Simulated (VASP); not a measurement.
A run of VASP 6.6.1 is set up as follows.

The input INCAR:

```
SYSTEM = SnS2
PREC = Accurate
ENCUT = 400
EDIFF = 1E-6
ISMEAR = 0
SIGMA = 0.02
LREAL = .FALSE.
LASPH = .TRUE.
NELM = 120
ALGO = Normal
ISIF = 2
LWAVE = .FALSE.
LCHARG = .FALSE.
LDIPOL = .TRUE.
IDIPOL = 3
DIPOL = 0.5 0.5 0.500
GGA = PE
IVDW = 12
NBANDS = 20
GGA_COMPAT = .FALSE.
NELMDL = -8
```

The input KPOINTS:

```
regular mesh
0
G
  9 9 1
  0 0 0
```

File POSCAR:

```
SnS2
1.0
    3.5910000000      0.0000000000      0.0000000000
   -1.7955000000      3.1098972250      0.0000000000
    0.0000000000      0.0000000000     31.9155374534
S Sn
2 1
Direct
    0.0000000000      0.0000000000      0.4523103193
    0.6666666667      0.3333333333      0.5477183946
    0.3333333333      0.6666666667      0.5000147132
```

Potentials or basis: VASP PAW PBE potentials, release 64 (S, Sn_d).

The run is started by

```bash
$ cat potpaw_PBE.64/S/POTCAR potpaw_PBE.64/Sn_d/POTCAR > POTCAR
$ mpirun -np 1 vasp_std > vasp.out
```

Q: Estimate the band gap on the k mesh.

A: 1.52 eV, indirect (least direct gap 1.86 eV).

Q: Predict the largest force.

A: 0.160 eV/Å.

Forces on the atoms (eV/Å):
```
S    0.000  0.000  0.160
S    0.000  0.000 -0.160
Sn   0.000  0.000  0.000
```

Caveat: spin-orbit coupling is left out, which moves the levels of the heavy elements.

Time and hardware: the PBE+D3(BJ) single point behind this (3 atoms in its input) needed 42 s on one MPI rank of Intel Xeon 6975P-C (Granite Rapids). The host was shared, so the time is rough.
